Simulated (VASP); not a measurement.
# SrO in VASP: single point with PBE

Aim: the single point of SrO with PBE.

All numbers are computed with VASP 6.6.1; they aren't measurements. Logs are shortened: lines on timing, memory, paths and dates and some standing lists are left out, and cuts for length are marked.

## Step 1: The cell of the first run

The cell holds a wire or tube with vacuum around it, 4 atoms: a = 11.500 Å, b = 9.300 Å, c = 4.700 Å, α = 90.00°, β = 90.00°, γ = 90.00°.

## Step 2: Single point, PBE, collinear spin, ferromagnetic start

Input file INCAR:

```
SYSTEM = SrO
  PREC = Accurate
  ENCUT = 1000
  EDIFF = 1E-6
  ISMEAR = 0
  SIGMA = 0.05
  LREAL = .False.
  LASPH = .True.
  NELM = 200
  ALGO = Normal
  ISIF = 2
  LWAVE = .False.
  LCHARG = .False.
  ISPIN = 2
  MAGMOM = 0.5 0.5 0.5 0.5
  LORBIT = 11
  GGA = PE
  NBANDS = 28
  GGA_COMPAT = .False.
```

Input file KPOINTS:

```
Automatic mesh
0
Gamma
  1 1 14
  0 0 0
```

Input file POSCAR:

```
SrO
1.0
   11.5000000000      0.0000000000      0.0000000000
    0.0000000000      9.3000000000      0.0000000000
    0.0000000000      0.0000000000      4.7000908793
Sr O
2 2
Direct
    0.3915932436      0.5000000000      0.0000000000
    0.6084067564      0.5000000000      0.5000000000
    0.4086774675      0.5000000000      0.5000000000
    0.5913225325      0.5000000000      0.0000000000
```

Potentials or basis: VASP PAW PBE potentials, release 64 (Sr_sv, O_h).

Launch:

```
cat potpaw_PBE.64/Sr_sv/POTCAR potpaw_PBE.64/O_h/POTCAR > POTCAR
mpirun -np 1 vasp_std > vasp.out
```

OUTCAR:

```text
SYSTEM = SrO
   PREC = Accurate
   ENCUT = 1000
   EDIFF = 1E-6
   ISMEAR = 0
   LREAL = .False.
   LASPH = .True.
   NELM = 200
   ISIF = 2
   ISPIN = 2
   LORBIT = 11
   GGA = PE

 ion  position               nearest neighbor table
   1  0.392  0.500  0.000-   4 2.30   3 2.36   3 2.36   2 3.43   2 3.43
   2  0.608  0.500  0.500-   3 2.30   4 2.36   4 2.36   1 3.43   1 3.43
   3  0.409  0.500  0.500-   2 2.30   1 2.36   1 2.36
   4  0.591  0.500  0.000-   1 2.30   2 2.36   2 2.36

  LATTYP: Found a simple orthorhombic cell.
 ALAT       =     4.7000908793
 B/A-ratio  =     1.9786851444
 C/A-ratio  =     2.4467612000

  Lattice vectors:

 A1 = (   0.0000000000,   0.0000000000,  -4.7000908793)
 A2 = (   0.0000000000,   9.3000000000,   0.0000000000)
 A3 = (  11.5000000000,   0.0000000000,   0.0000000000)

Analysis of symmetry for initial positions (statically):
=====================================================================
 Subroutine PRICEL returns:
 Original cell was already a primitive cell.

 Routine SETGRP: Setting up the symmetry group for a
 simple orthorhombic supercell.

 Subroutine GETGRP returns: Found  8 space group operations
 (whereof  4 operations were pure point group operations)
 out of a pool of  8 trial point group operations.

The static configuration has the point symmetry C_2v.
 The point group associated with its full space group is D_2h.

Analysis of symmetry for dynamics (positions and initial velocities):
=====================================================================
 Subroutine PRICEL returns:
 Original cell was already a primitive cell.

 Routine SETGRP: Setting up the symmetry group for a
 simple orthorhombic supercell.

 Subroutine GETGRP returns: Found  8 space group operations
 (whereof  4 operations were pure point group operations)
 out of a pool of  8 trial point group operations.

The dynamic configuration has the point symmetry C_2v.
 The point group associated with its full space group is D_2h.

Analysis of structural, dynamic, and magnetic symmetry:
=====================================================================
 Subroutine PRICEL returns:
 Original cell was already a primitive cell.

 Routine SETGRP: Setting up the symmetry group for a
 simple orthorhombic supercell.

 Subroutine GETGRP returns: Found  8 space group operations
 (whereof  4 operations were pure point group operations)
 out of a pool of  8 trial point group operations.

The overall configuration has the point symmetry C_2v.
 The point group associated with its full space group is D_2h.

 Subroutine INISYM returns: Found  8 space group operations
[... 114 lines left out ...]
   LRPA    =     F    only Hartree local field effects (RPA)
 spin polarized calculation
 Gauss-broadening in eV      SIGMA  =   0.05
  energy-cutoff  :     1000.00
  volume of cell :      502.67
 maximum number of plane-waves:     36140
 NGX is ok and might be reduce to   120

 number of electron      32.0000001 magnetization      -0.0002346

 number of electron      32.0000001 magnetization       0.0000075

 Free energy of the ion-electron system (eV)
  ---------------------------------------------------
  ext. energy  EPLUGINS =         0.00000000
  ---------------------------------------------------
  free energy    TOTEN  =       -20.92480837 eV

  energy without entropy =      -20.92480837  energy(sigma->0) =      -20.92480837

 E-fermi :  -1.6698     XC(G=0):  -2.4988

 val. band max:       -1.8984909004   @ k =   0.0000   0.0000   0.0000
 cond. band min:      -0.8073222268   @ k =   0.0000   0.0000   0.0000
 fundamental gap:      1.0911686736
 Fermi energy:        -1.6697924204

 spin component 1

 k-point     1 :       0.0000    0.0000    0.0000
  band No.  band energies     occupation
      1     -35.7849      1.00000
      2     -35.6971      1.00000
      3     -18.8735      1.00000
      4     -18.3429      1.00000
      5     -18.1604      1.00000
      6     -18.0606      1.00000
[... 237 lines left out ...]
     27       3.2948      0.00000
     28       3.2948      0.00000
 Fermi energy:        -1.6697924204

 spin component 2

 k-point     1 :       0.0000    0.0000    0.0000
  band No.  band energies     occupation
      1     -35.7849      1.00000
      2     -35.6971      1.00000
      3     -18.8735      1.00000
      4     -18.3429      1.00000
      5     -18.1604      1.00000
      6     -18.0606      1.00000
[... 237 lines left out ...]
     27       3.3016      0.00000
     28       3.3016      0.00000

------------------------ aborting loop because EDIFF is reached ----------------------------------------

  FORCE on cell =-STRESS in cart. coord.  units (eV):
  Direction    XX          YY          ZZ          XY          YZ          ZX
  --------------------------------------------------------------------------------------
  -------------------------------------------------------------------------------------
  Total        0.3794291      0.0403704      0.7459633      0.0000000      0.0000000      0.0000000
  in kB        1.2093559      0.1286727      2.3776120      0.0000000      0.0000000      0.0000000
  external PRESSURE =       1.2385469 kB  Pullay stress =       0.0000000 kB

 VOLUME and BASIS-vectors are now :
 -----------------------------------------------------------------------------
  energy-cutoff  :     1000.00
  volume of cell :      502.67
      direct lattice vectors                 reciprocal lattice vectors
    11.500000000  0.000000000  0.000000000     0.086956522  0.000000000  0.000000000
     0.000000000  9.300000000  0.000000000     0.000000000  0.107526882  0.000000000
     0.000000000  0.000000000  4.700090879     0.000000000  0.000000000  0.212761843

 POSITION                                       TOTAL-FORCE (eV/Angst)
 -----------------------------------------------------------------------------------
      4.50332      4.65000      0.00000        -0.089309      0.000000      0.000000
      6.99668      4.65000      2.35005         0.089309      0.000000      0.000000
      4.69979      4.65000      2.35005        -0.053728      0.000000      0.000000
      6.80021      4.65000      0.00000         0.053728      0.000000      0.000000
 -----------------------------------------------------------------------------------
    total drift:                               -0.000000     -0.000000     -0.000000

  FREE ENERGIE OF THE ION-ELECTRON SYSTEM (eV)
  ---------------------------------------------------
  free  energy   TOTEN  =       -20.9248083680 eV

  energy  without entropy=      -20.9248083680  energy(sigma->0) =      -20.92480837

 total charge

# of ion       s       p       d       tot
------------------------------------------
    1        2.015   5.788   0.313   8.117
    2        2.015   5.788   0.313   8.117
    3        1.045   2.285   0.000   3.330
    4        1.045   2.285   0.000   3.330
--------------------------------------------------
tot          6.120  16.146   0.627  22.893

 magnetization (x)

# of ion       s       p       d       tot
------------------------------------------
    1        0.000   0.000  -0.000  -0.000
    2        0.000   0.000  -0.000  -0.000
    3        0.000   0.000   0.000   0.000
    4        0.000   0.000   0.000   0.000
--------------------------------------------------
tot          0.000   0.000  -0.000   0.000
```

stdout:

```text
POSCAR found type information on POSCAR SrO
 POSCAR found :  2 types and       4 ions
 scaLAPACK will be used
 LDA part: xc-table for (Slater+PW92), standard interpolation
 POSCAR, INCAR and KPOINTS ok, starting setup
 FFT: planning ... GRIDC
 FFT: planning ... GRID_SOFT
 FFT: planning ... GRID
 WAVECAR not read
 entering main loop
```

Run time: 15 min. Hardware: 1 thread of Intel Xeon 6975P-C (Granite Rapids), shared host; peak memory 1.6 GiB.

Results:

| Item | Value |
| --- | --- |
| Free energy | -20.9248 eV |
| Largest force | 0.089 eV/Å |
| Band gap on the k mesh | 1.09 eV |
| Net moment | 0.00 μB per cell |
| Valence electrons inside the program's atomic spheres | Sr 8.12; O 3.33 |

Forces in eV/Å, atoms in the order of the input:
```
Sr  -0.089  0.000  0.000
Sr   0.089  0.000  0.000
O   -0.054  0.000  0.000
O    0.054  0.000  0.000
```
